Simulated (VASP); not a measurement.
# LiMg2Sn2 (P-3m1) in VASP: single point with PBE

Aim: the single point of LiMg2Sn2 with PBE.

Program: VASP 6.6.1. These are calculated values, not measurements. Logs are shortened: lines on timing, memory, paths and dates and some standing lists are left out, and cuts for length are marked.

## 1. The cell of the first run

The structure is trigonal, space group P-3m1 (No. 164). The conventional cell has a = 4.779 Å, b = 4.779 Å, c = 6.362 Å, α = 90.00°, β = 90.00°, γ = 120.00°. Within 3.9 Å of Mg (site symmetry 3m) lie 5 Sn at 2.96 to 3.36 Å and 3 Mg at 3.37 Å and 3 Li at 3.54 Å. Within 3.9 Å of Sn (site symmetry 3m) lie 5 Mg at 2.96 to 3.36 Å and 3 Li at 2.99 Å and 3 Sn at 3.59 Å. Within 3.9 Å of Li (site symmetry -3m) lie 6 Sn at 2.99 Å and 6 Mg at 3.54 Å.

## 2. Single point, PBE

Input file INCAR:

```
SYSTEM = LiMg2Sn2
  ALGO = Normal
  EDIFF = 1E-7
  ENCUT = 520
  GGA = PE
  ISIF = 2
  ISMEAR = -1
  LASPH = .True.
  LCHARG = .False.
  LREAL = .False.
  LWAVE = .False.
  NBANDS = 26
  NELM = 80
  PREC = Accurate
  SIGMA = 0.1
```

Input file KPOINTS:

```
k-points
0
Gamma
  8 8 5
  0 0 0
```

Input file POSCAR:

```
LiMg2Sn2
1.0
    4.7785435931     -0.0000003141      0.0000000000
   -2.3892715245      4.1383403018      0.0000000000
    0.0000000000      0.0000000000      6.3616306685
Mg Sn Li
2 2 1
Direct
    0.3333333333      0.6666666667      0.6523491745
    0.6666666667      0.3333333333      0.3476508255
    0.3333333333      0.6666666667      0.1803293082
    0.6666666667      0.3333333333      0.8196706918
    0.0000000000      0.0000000000      0.0000000000
```

Potentials or basis: VASP PAW PBE potentials, release 64 (Mg, Sn_d, Li_sv).

On the command line:

```bash
> cat potpaw_PBE.64/Mg/POTCAR potpaw_PBE.64/Sn_d/POTCAR potpaw_PBE.64/Li_sv/POTCAR > POTCAR
> mpirun -np 1 vasp_std > vasp.out
```

OUTCAR:

```text
SYSTEM = LiMg2Sn2
   EDIFF = 1E-7
   ENCUT = 520
   GGA = PE
   ISIF = 2
   ISMEAR = -1
   LASPH = .True.
   LREAL = .False.
   NELM = 80
   PREC = Accurate

 ion  position               nearest neighbor table
   1  0.333  0.667  0.652-   4 2.96   4 2.96   4 2.96   3 3.00   3 3.36   2 3.37   2 3.37   2 3.37

   2  0.667  0.333  0.348-   3 2.96   3 2.96   3 2.96   4 3.00   4 3.36   1 3.37   1 3.37   1 3.37

   3  0.333  0.667  0.180-   2 2.96   2 2.96   2 2.96   5 2.99   5 2.99   5 2.99   1 3.00   1 3.36
                             4 3.59   4 3.59   4 3.59
   4  0.667  0.333  0.820-   1 2.96   1 2.96   1 2.96   5 2.99   5 2.99   5 2.99   2 3.00   2 3.36
                             3 3.59   3 3.59   3 3.59
   5  0.000  0.000  0.000-   3 2.99   4 2.99   4 2.99   3 2.99   4 2.99   3 2.99

  LATTYP: Found a hexagonal cell.
 ALAT       =     4.7785435931
 C/A-ratio  =     1.3312907049

  Lattice vectors:

 A1 = (   4.7785435931,  -0.0000003141,   0.0000000000)
 A2 = (  -2.3892715245,   4.1383403018,   0.0000000000)
 A3 = (   0.0000000000,   0.0000000000,   6.3616306685)

Analysis of symmetry for initial positions (statically):
=====================================================================
 Subroutine PRICEL returns:
 Original cell was already a primitive cell.

 Routine SETGRP: Setting up the symmetry group for a
 hexagonal supercell.

 Subroutine GETGRP returns: Found 12 space group operations
 (whereof 12 operations were pure point group operations)
 out of a pool of 24 trial point group operations.

The static configuration has the point symmetry D_3d.

Analysis of symmetry for dynamics (positions and initial velocities):
=====================================================================
 Subroutine PRICEL returns:
 Original cell was already a primitive cell.

 Routine SETGRP: Setting up the symmetry group for a
 hexagonal supercell.

 Subroutine GETGRP returns: Found 12 space group operations
 (whereof 12 operations were pure point group operations)
 out of a pool of 24 trial point group operations.

The dynamic configuration has the point symmetry D_3d.

 Subroutine INISYM returns: Found 12 space group operations
 (whereof 12 operations are pure point group operations),
 and found     1 'primitive' translations

----------------------------------------------------------------------------------------

                                     Primitive cell

  volume of cell :     125.8028

  direct lattice vectors                    reciprocal lattice vectors
     4.778543593 -0.000000314  0.000000000     0.209268790  0.120821374  0.000000000
    -2.389271524  4.138340302  0.000000000     0.000000016  0.241642776  0.000000000
     0.000000000  0.000000000  6.361630669     0.000000000  0.000000000  0.157192401

  length of vectors
     4.778543593  4.778543593  6.361630669     0.241642776  0.241642776  0.157192401

  position of ions in fractional coordinates (direct lattice)
     0.333333333  0.666666667  0.652349175
     0.666666667  0.333333333  0.347650825
     0.333333333  0.666666667  0.180329308
     0.666666667  0.333333333  0.819670692
     0.000000000  0.000000000  0.000000000

  ion indices of the primitive-cell ions
   primitive index   ion index
                 1           1
                 2           2
                 3           3
                 4           4
                 5           5

----------------------------------------------------------------------------------------

 KPOINTS: k-points

Automatic generation of k-mesh.
 Grid dimensions read from file:
 generate k-points for:    8    8    5

 Generating k-lattice:

  Cartesian coordinates                     Fractional coordinates (reciprocal lattice)
     0.026158599  0.015102672  0.000000000     0.125000000 -0.000000000  0.000000000
     0.000000002  0.030205347  0.000000000    -0.000000000  0.125000000  0.000000000
     0.000000000  0.000000000  0.031438480     0.000000000  0.000000000  0.200000000

  Length of vectors
     0.030205347  0.030205347  0.031438480

  Shift w.r.t. Gamma in fractional coordinates (k-lattice)
     0.000000000  0.000000000  0.000000000

 Subroutine IBZKPT returns following result:
 ===========================================

 Found     40 irreducible k-points:

 Following reciprocal coordinates:
            Coordinates               Weight
  0.000000  0.000000  0.000000      1.000000
  0.125000  0.000000  0.000000      6.000000
  0.250000  0.000000  0.000000      6.000000
  0.375000  0.000000  0.000000      6.000000
  0.500000  0.000000  0.000000      3.000000
  0.125000  0.125000  0.000000      6.000000
[... 16 lines left out ...]
 -0.125000  0.500000  0.200000     12.000000
  0.250000  0.250000  0.200000     12.000000
 [... further k-points ...]
   k-points           NKPTS =     40   k-points in BZ     NKDIM =     40   number of bands    NBANDS=     26
   number of dos      NEDOS =    301   number of ions     NIONS =      5
   total plane-waves  NPLWV =  62208
   dimension x,y,z NGX =    36 NGY =   36 NGZ =   48
   dimension x,y,z NGXF=    72 NGYF=   72 NGZF=   96
   ions per type =               2   2   1
   NGX,Y,Z   is equivalent  to a cutoff of  12.52, 12.52, 12.54 a.u.
   NGXF,Y,Z  is equivalent  to a cutoff of  25.05, 25.05, 25.09 a.u.
 SYSTEM =  LiMg2Sn2
   PREC   = accura    normal or accurate (medium, high low for compatibility)
   ISTART =      0    job   : 0-new  1-cont  2-samecut
   ICHARG =      2    charge: 1-file 2-atom 10-const
   ISPIN  =      1    spin polarized calculation?
   LNONCOLLINEAR =      F non collinear calculations
   LSORBIT =      F    spin-orbit coupling
   LASPH  =      T    aspherical Exc in radial PAW
   ENCUT  =  520.0 eV  38.22 Ry    6.18 a.u.   8.88  8.88 11.83*2*pi/ulx,y,z
   NELM   =     80;   NELMIN=  2; NELMDL= -5     # of ELM steps
   EDIFF  = 0.1E-06   stopping-criterion for ELM
   LREAL  =      F    real-space projection
   EDIFFG = 0.1E-05   stopping-criterion for IOM
   NSW    =      0    number of steps for IOM
   IBRION =     -1    ionic relax: 0-MD 1-quasi-New 2-CG
   NFREE  =      0    steps in history (QN), initial steepest desc. (CG)
   ISIF   =      2    stress and relaxation
   ISYM   =      2    0-nonsym 1-usesym 2-fastsym
   POTIM  = 0.5000    time-step for ionic-motion
   TEBEG  =    0.0;   TEEND  =   0.0 temperature during run
   PSTRESS=    0.0 pullay stress
   NELECT =      35.0000    total number of electrons
   NUPDOWN=      -1.0000    fix difference up-down
   EMIN   =  10.00;   EMAX   =-10.00  energy-range for DOS
   EFERMI =   0.00;   METHOD = LEGACY
   ISMEAR =    -1;   SIGMA  =   0.10  broadening in eV -4-tet -1-fermi 0-gaus
   EFERMI_NEDOS =   21; number of points for ismear=-14 and -15
   IALGO  =     38    algorithm
   IMIX   =      4    mixing-type and parameters
     AMIX     =   0.40;   BMIX     =  1.00
     AMIX_MAG =   1.60;   BMIX_MAG =  1.00
  volume/ion in A,a.u.               =      25.16       169.79
  Fermi-wavevector in a.u.,A,eV,Ry     =   1.068729  2.019604 15.540315  1.142181
  Thomas-Fermi vector in A             =   2.204386
   LORBIT       =      0    0 simple, 1 ext, 2 COOP (PROOUT), +10 PAW based schemes
   GGA     = PE    functional components
   LHFCALC =     F    Hartree Fock is set to
   AEXX    =    0.0000 exact exchange contribution
   IVDW    =     0    specifies the selected vdW correction
   LEPSILON=     F    determine dielectric tensor
   LRPA    =     F    only Hartree local field effects (RPA)
 non-spin polarized calculation
  energy-cutoff  :      520.00
  volume of cell :      125.80
 maximum number of plane-waves:      3409
   NGX = 17   NGY = 17   NGZ = 23

 number of electron      34.9999999 magnetization

 Free energy of the ion-electron system (eV)
  ---------------------------------------------------
  ext. energy  EPLUGINS =         0.00000000
  ---------------------------------------------------
  free energy    TOTEN  =       -13.20173027 eV

  energy without entropy =      -13.12004971  energy(sigma->0) =      -13.16088999

 E-fermi :   4.2501     XC(G=0):  -8.8186

 val. band max:        4.2189931657   @ k =  -0.1250   0.3750   0.2000
 cond. band min:       4.2672023824   @ k =   0.3750   0.0000   0.2000
 fundamental gap:      0.0482092167
 Fermi energy:         4.2501463944

 k-point     1 :       0.0000    0.0000    0.0000
  band No.  band energies     occupation
      1     -42.4634      2.00000
      2     -16.9532      2.00000
      3     -16.9353      2.00000
      4     -16.9353      2.00000
      5     -16.9285      2.00000
      6     -16.9285      2.00000
[... 18 lines left out ...]
     25       8.8777      0.00000
     26       9.4533      0.00000

 k-point     2 :       0.1250    0.0000    0.0000
  band No.  band energies     occupation
      1     -42.4634      2.00000
      2     -16.9522      2.00000
      3     -16.9364      2.00000
      4     -16.9352      2.00000
      5     -16.9285      2.00000
      6     -16.9260      2.00000
[... 18 lines left out ...]
     25       8.5894      0.00000
     26       9.7614      0.00000

 k-point     3 :       0.2500    0.0000    0.0000
  band No.  band energies     occupation
      1     -42.4634      2.00000
      2     -16.9495      2.00000
      3     -16.9381      2.00000
      4     -16.9353      2.00000
      5     -16.9290      2.00000
      6     -16.9210      2.00000
[... 572 lines left out ...]
 k-point    23 :      -0.1250    0.5000    0.2000
  band No.  band energies     occupation
      1     -42.4634      2.00000
      2     -16.9445      2.00000
      3     -16.9403      2.00000
      4     -16.9337      2.00000
      5     -16.9304      2.00000
      6     -16.9164      2.00000
[... 18 lines left out ...]
     25      10.0553      0.00000
     26      11.4532      0.00000

 k-point    24 :       0.2500    0.2500    0.2000
  band No.  band energies     occupation
      1     -42.4634      2.00000
      2     -16.9436      2.00000
      3     -16.9415      2.00000
      4     -16.9343      2.00000
      5     -16.9273      2.00000
      6     -16.9196      2.00000
[... 18 lines left out ...]
     25      10.5047      0.00000
     26      10.9992      0.00000

 [... further k-points ...]

------------------------ aborting loop because EDIFF is reached ----------------------------------------

  FORCE on cell =-STRESS in cart. coord.  units (eV):
  Direction    XX          YY          ZZ          XY          YZ          ZX
  --------------------------------------------------------------------------------------
  -------------------------------------------------------------------------------------
  Total       -0.0639480     -0.0639480     -0.0842017     -0.0000000      0.0000000      0.0000000
  in kB       -0.8144182     -0.8144182     -1.0723619     -0.0000000      0.0000000      0.0000000
  external PRESSURE =      -0.9003994 kB  Pullay stress =       0.0000000 kB

 VOLUME and BASIS-vectors are now :
 -----------------------------------------------------------------------------
  energy-cutoff  :      520.00
  volume of cell :      125.80
      direct lattice vectors                 reciprocal lattice vectors
     4.778543593 -0.000000314  0.000000000     0.209268790  0.120821374  0.000000000
    -2.389271524  4.138340302  0.000000000     0.000000016  0.241642776  0.000000000
     0.000000000  0.000000000  6.361630669     0.000000000  0.000000000  0.157192401

 POSITION                                       TOTAL-FORCE (eV/Angst)
 -----------------------------------------------------------------------------------
      0.00000      2.75889      4.15000        -0.000000      0.000000     -0.000367
      2.38927      1.37945      2.21163        -0.000000     -0.000000      0.000367
      0.00000      2.75889      1.14719        -0.000000      0.000000      0.006796
      2.38927      1.37945      5.21444         0.000000     -0.000000     -0.006796
      0.00000      0.00000      0.00000        -0.000000      0.000000      0.000000
 -----------------------------------------------------------------------------------
    total drift:                               -0.000000      0.000000     -0.000000

  FREE ENERGIE OF THE ION-ELECTRON SYSTEM (eV)
  ---------------------------------------------------
  free  energy   TOTEN  =       -13.2017302737 eV

  energy  without entropy=      -13.1200497053  energy(sigma->0) =      -13.16088999
```

Wall time 43 s (1 thread of Intel Xeon 6975P-C (Granite Rapids), shared host); peak memory 0.31 GiB.

What came out:

```
Free energy            : -13.2017 eV
Largest force          : 0.007 eV/Å
Band gap on the k mesh : zero (an odd number of electrons rules out a gap without spin polarisation)
```

Forces in eV/Å, atoms in the order of the input:
```
Mg   0.000  0.000  0.000
Mg   0.000  0.000  0.000
Sn   0.000  0.000  0.007
Sn   0.000  0.000 -0.007
Li   0.000  0.000  0.000
```

Caveat: the cutoff is under 1.25 times the usual one of these potentials, so pressure, stress and relaxed cells hold a basis-set (Pulay) error; spin-orbit coupling is left out, which moves the levels of the heavy elements.

The gap in the log of VASP goes by the Fermi energy; the results here count the filled bands.